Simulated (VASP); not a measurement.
# MgSe (F-43m) in VASP: further runs, part 2 of 2

VASP 6.6.1.

**3. Single point, PBEsol**

The input, INCAR:

```
SYSTEM = MgSe
PREC = Accurate
ENCUT = 600
EDIFF = 1E-6
ISMEAR = 0
SIGMA = 0.02
LREAL = .False.
LASPH = .True.
NELM = 120
ALGO = Normal
ISIF = 2
LWAVE = .False.
LCHARG = .True.
GGA = PS
LELF = .True.
LVHAR = .True.
NBANDS = 11
GGA_COMPAT = .False.
```

The input, KPOINTS:

```
regular mesh
0
Gamma
  8 8 8
  0 0 0
```

The input, POSCAR:

```
MgSe
1.0
    0.0000000000      2.9750000000      2.9750000000
    2.9750000000      0.0000000000      2.9750000000
    2.9750000000      2.9750000000      0.0000000000
Mg Se
1 1
Direct
    0.0000000000      0.0000000000      0.0000000000
    0.2500000000      0.2500000000      0.2500000000
```

Potentials or basis: VASP PAW PBE potentials, release 64 (Mg, Se).

On the command line:

```sh
$ cat potpaw_PBE.64/Mg/POTCAR potpaw_PBE.64/Se/POTCAR > POTCAR
$ mpirun -np 1 vasp_std > vasp.out
```

OUTCAR:

```text
SYSTEM = MgSe
   PREC = Accurate
   ENCUT = 600
   EDIFF = 1E-6
   ISMEAR = 0
   LREAL = .False.
   LASPH = .True.
   NELM = 120
   ISIF = 2
   GGA = PS

 ion  position               nearest neighbor table
   1  0.000  0.000  0.000-   2 2.58   2 2.58   2 2.58   2 2.58
   2  0.250  0.250  0.250-   1 2.58   1 2.58   1 2.58   1 2.58

  LATTYP: Found a face centered cubic cell.
 ALAT       =     5.9500000000

  Lattice vectors:

 A1 = (   0.0000000000,   2.9750000000,   2.9750000000)
 A2 = (   2.9750000000,   0.0000000000,   2.9750000000)
 A3 = (   2.9750000000,   2.9750000000,   0.0000000000)

Analysis of symmetry for initial positions (statically):
=====================================================================
 Subroutine PRICEL returns:
 Original cell was already a primitive cell.

 Routine SETGRP: Setting up the symmetry group for a
 face centered cubic supercell.

 Subroutine GETGRP returns: Found 24 space group operations
 (whereof 24 operations were pure point group operations)
 out of a pool of 48 trial point group operations.

The static configuration has the point symmetry T_d .

Analysis of symmetry for dynamics (positions and initial velocities):
=====================================================================
 Subroutine PRICEL returns:
 Original cell was already a primitive cell.

 Routine SETGRP: Setting up the symmetry group for a
 face centered cubic supercell.

 Subroutine GETGRP returns: Found 24 space group operations
 (whereof 24 operations were pure point group operations)
 out of a pool of 48 trial point group operations.

The dynamic configuration has the point symmetry T_d .

 Subroutine INISYM returns: Found 24 space group operations
 (whereof 24 operations are pure point group operations),
 and found     1 'primitive' translations

----------------------------------------------------------------------------------------

                                     Primitive cell

  volume of cell :      52.6612

  direct lattice vectors                    reciprocal lattice vectors
     0.000000000  2.975000000  2.975000000    -0.168067227  0.168067227  0.168067227
     2.975000000  0.000000000  2.975000000     0.168067227 -0.168067227  0.168067227
     2.975000000  2.975000000  0.000000000     0.168067227  0.168067227 -0.168067227

  length of vectors
     4.207285348  4.207285348  4.207285348     0.291100976  0.291100976  0.291100976

  position of ions in fractional coordinates (direct lattice)
     0.000000000  0.000000000  0.000000000
     0.250000000  0.250000000  0.250000000

  ion indices of the primitive-cell ions
   primitive index   ion index
                 1           1
                 2           2

----------------------------------------------------------------------------------------

 KPOINTS: regular mesh

Automatic generation of k-mesh.
 Grid dimensions read from file:
 generate k-points for:    8    8    8

 Generating k-lattice:

  Cartesian coordinates                     Fractional coordinates (reciprocal lattice)
    -0.021008403  0.021008403  0.021008403     0.125000000  0.000000000  0.000000000
     0.021008403 -0.021008403  0.021008403     0.000000000  0.125000000  0.000000000
     0.021008403  0.021008403 -0.021008403     0.000000000  0.000000000  0.125000000

  Length of vectors
     0.036387622  0.036387622  0.036387622

  Shift w.r.t. Gamma in fractional coordinates (k-lattice)
     0.000000000  0.000000000  0.000000000

 Subroutine IBZKPT returns following result:
 ===========================================

 Found     29 irreducible k-points:

 Following reciprocal coordinates:
            Coordinates               Weight
  0.000000  0.000000  0.000000      1.000000
  0.125000  0.000000  0.000000      8.000000
  0.250000  0.000000  0.000000      8.000000
  0.375000  0.000000  0.000000      8.000000
  0.500000  0.000000  0.000000      4.000000
  0.125000  0.125000  0.000000      6.000000
[... 16 lines left out ...]
  0.500000  0.250000  0.125000     48.000000
 -0.375000  0.250000  0.125000     24.000000
 [... further k-points ...]
   k-points           NKPTS =     29   k-points in BZ     NKDIM =     29   number of bands    NBANDS=     11
   number of dos      NEDOS =    301   number of ions     NIONS =      2
   total plane-waves  NPLWV =  46656
   dimension x,y,z NGX =    36 NGY =   36 NGZ =   36
   dimension x,y,z NGXF=    72 NGYF=   72 NGZF=   72
   ions per type =               1   1
   NGX,Y,Z   is equivalent  to a cutoff of  14.22, 14.22, 14.22 a.u.
   NGXF,Y,Z  is equivalent  to a cutoff of  28.45, 28.45, 28.45 a.u.
 SYSTEM =  MgSe
   PREC   = accura    normal or accurate (medium, high low for compatibility)
   ISTART =      0    job   : 0-new  1-cont  2-samecut
   ICHARG =      2    charge: 1-file 2-atom 10-const
   ISPIN  =      1    spin polarized calculation?
   LNONCOLLINEAR =      F non collinear calculations
   LSORBIT =      F    spin-orbit coupling
   LASPH  =      T    aspherical Exc in radial PAW
   ENCUT  =  600.0 eV  44.10 Ry    6.64 a.u.   8.40  8.40  8.40*2*pi/ulx,y,z
   NELM   =    120;   NELMIN=  2; NELMDL= -5     # of ELM steps
   EDIFF  = 0.1E-05   stopping-criterion for ELM
   LREAL  =      F    real-space projection
   EDIFFG = 0.1E-04   stopping-criterion for IOM
   NSW    =      0    number of steps for IOM
   IBRION =     -1    ionic relax: 0-MD 1-quasi-New 2-CG
   NFREE  =      0    steps in history (QN), initial steepest desc. (CG)
   ISIF   =      2    stress and relaxation
   ISYM   =      2    0-nonsym 1-usesym 2-fastsym
   POTIM  = 0.5000    time-step for ionic-motion
   TEBEG  =    0.0;   TEEND  =   0.0 temperature during run
   PSTRESS=    0.0 pullay stress
   NELECT =       8.0000    total number of electrons
   NUPDOWN=      -1.0000    fix difference up-down
   EMIN   =  10.00;   EMAX   =-10.00  energy-range for DOS
   EFERMI =   0.00;   METHOD = LEGACY
   ISMEAR =     0;   SIGMA  =   0.02  broadening in eV -4-tet -1-fermi 0-gaus
   EFERMI_NEDOS =   21; number of points for ismear=-14 and -15
   IALGO  =     38    algorithm
   IMIX   =      4    mixing-type and parameters
     AMIX     =   0.40;   BMIX     =  1.00
     AMIX_MAG =   1.60;   BMIX_MAG =  1.00
  volume/ion in A,a.u.               =      26.33       177.69
  Fermi-wavevector in a.u.,A,eV,Ry     =   0.873523  1.650720 10.381831  0.763043
  Thomas-Fermi vector in A             =   1.992926
   LORBIT       =      0    0 simple, 1 ext, 2 COOP (PROOUT), +10 PAW based schemes
   GGA     = PS    functional components
   LHFCALC =     F    Hartree Fock is set to
   AEXX    =    0.0000 exact exchange contribution
   IVDW    =     0    specifies the selected vdW correction
   LEPSILON=     F    determine dielectric tensor
   LRPA    =     F    only Hartree local field effects (RPA)
 non-spin polarized calculation
 Gauss-broadening in eV      SIGMA  =   0.02
  energy-cutoff  :      600.00
  volume of cell :       52.66
 maximum number of plane-waves:      1807
 NGX is ok and might be reduce to    36
   NGX = 17   NGY = 17   NGZ = 17

 number of electron       8.0000000 magnetization

 Free energy of the ion-electron system (eV)
  ---------------------------------------------------
  ext. energy  EPLUGINS =         0.00000000
  ---------------------------------------------------
  free energy    TOTEN  =        -8.00571627 eV

  energy without entropy =       -8.00571627  energy(sigma->0) =       -8.00571627

 E-fermi :   0.6699     XC(G=0):  -8.3482

 val. band max:        0.5712229575   @ k =   0.0000   0.0000   0.0000
 cond. band min:       3.0657918717   @ k =   0.0000   0.0000   0.0000
 fundamental gap:      2.4945689142
 Fermi energy:         0.6698953031

 k-point     1 :       0.0000    0.0000    0.0000
  band No.  band energies     occupation
      1     -11.0479      2.00000
      2       0.5712      2.00000
      3       0.5712      2.00000
      4       0.5712      2.00000
      5       3.0658      0.00000
      6       7.6239      0.00000
      7       7.6239      0.00000
      8       7.6239      0.00000
      9      10.8138      0.00000
     10      10.8138      0.00000
     11      12.0975      0.00000
[... 309 lines left out ...]
 k-point    24 :      -0.3750    0.2500    0.1250
  band No.  band energies     occupation
      1     -10.3975      2.00000
      2      -2.3347      2.00000
      3      -0.8342      2.00000
      4      -0.1421      2.00000
      5       5.9014      0.00000
      6       6.2813      0.00000
      7       8.5836      0.00000
      8       8.8120      0.00000
      9      10.7379      0.00000
     10      12.3565      0.00000
     11      13.9203      0.00000

 [... further k-points ...]
[... 5 lines left out ...]
  --------------------------------------------------------------------------------------
  -------------------------------------------------------------------------------------
  Total       -0.1022296     -0.1022296     -0.1022296     -0.0000000      0.0000000      0.0000000
  in kB       -3.1102567     -3.1102567     -3.1102567     -0.0000000      0.0000000      0.0000000
  external PRESSURE =      -3.1102567 kB  Pullay stress =       0.0000000 kB

 VOLUME and BASIS-vectors are now :
 -----------------------------------------------------------------------------
  energy-cutoff  :      600.00
  volume of cell :       52.66
      direct lattice vectors                 reciprocal lattice vectors
     0.000000000  2.975000000  2.975000000    -0.168067227  0.168067227  0.168067227
     2.975000000  0.000000000  2.975000000     0.168067227 -0.168067227  0.168067227
     2.975000000  2.975000000  0.000000000     0.168067227  0.168067227 -0.168067227

 POSITION                                       TOTAL-FORCE (eV/Angst)
 -----------------------------------------------------------------------------------
      0.00000      0.00000      0.00000        -0.000000     -0.000000     -0.000000
      1.48750      1.48750      1.48750         0.000000      0.000000      0.000000
 -----------------------------------------------------------------------------------
    total drift:                                0.000000      0.000000      0.000000

  FREE ENERGIE OF THE ION-ELECTRON SYSTEM (eV)
  ---------------------------------------------------
  free  energy   TOTEN  =        -8.0057162680 eV

  energy  without entropy=       -8.0057162680  energy(sigma->0) =       -8.00571627
```

OSZICAR:

```text
N       E                     dE             d eps       ncg     rms          rms(c)
DAV:   1     0.289841752593E+02    0.28984E+02   -0.33314E+03   638   0.627E+02
DAV:   2    -0.600101772089E+01   -0.34985E+02   -0.33537E+02   749   0.977E+01
DAV:   3    -0.835142710592E+01   -0.23504E+01   -0.23471E+01   797   0.284E+01
DAV:   4    -0.836903804223E+01   -0.17611E-01   -0.17610E-01   748   0.295E+00
DAV:   5    -0.836917967862E+01   -0.14164E-03   -0.14164E-03   785   0.267E-01    0.292E+00
DAV:   6    -0.804649586801E+01    0.32268E+00   -0.65899E-01   695   0.282E+00    0.173E+00
DAV:   7    -0.800460398512E+01    0.41892E-01   -0.23679E-01   731   0.180E+00    0.948E-01
DAV:   8    -0.800593470014E+01   -0.13307E-02   -0.10350E-02   716   0.516E-01    0.334E-01
DAV:   9    -0.800567625040E+01    0.25845E-03   -0.55580E-04   755   0.110E-01    0.170E-01
DAV:  10    -0.800571454127E+01   -0.38291E-04   -0.34358E-04   701   0.756E-02    0.198E-02
DAV:  11    -0.800571573574E+01   -0.11945E-05   -0.23225E-05   752   0.194E-02    0.191E-02
DAV:  12    -0.800571626796E+01   -0.53222E-06   -0.14435E-06   743   0.582E-03
   1 F= -.80057163E+01 E0= -.80057163E+01  d E =-.177548E-14
```

stdout:

```text
POSCAR found type information on POSCAR MgSe
 POSCAR found :  2 types and       2 ions
 scaLAPACK will be used
 -----------------------------------------------------------------------------
|                                                                             |
|                                                                             |
|     You enforced a specific xc type in the INCAR file but a different       |
|     I HOPE YOU KNOW WHAT YOU ARE DOING!                                     |
|                                                                             |
 -----------------------------------------------------------------------------

 LDA part: xc-table for (Slater+PW92), standard interpolation
 POSCAR, INCAR and KPOINTS ok, starting setup
 FFT: planning ... GRIDC
 FFT: planning ... GRID_SOFT
 FFT: planning ... GRID
 WAVECAR not read
 entering main loop
```

Run time: 35 s. Hardware: 1 thread of AMD EPYC 7R43 (Zen 3), shared host; peak memory 0.17 GiB.

Results:

* Free energy: -8.0057 eV
* Pressure: -0.3 GPa
* Band gap on the k mesh: 2.49 eV

Caveat: the PAW data sets were made with another functional, which shifts forces and pressure a little.
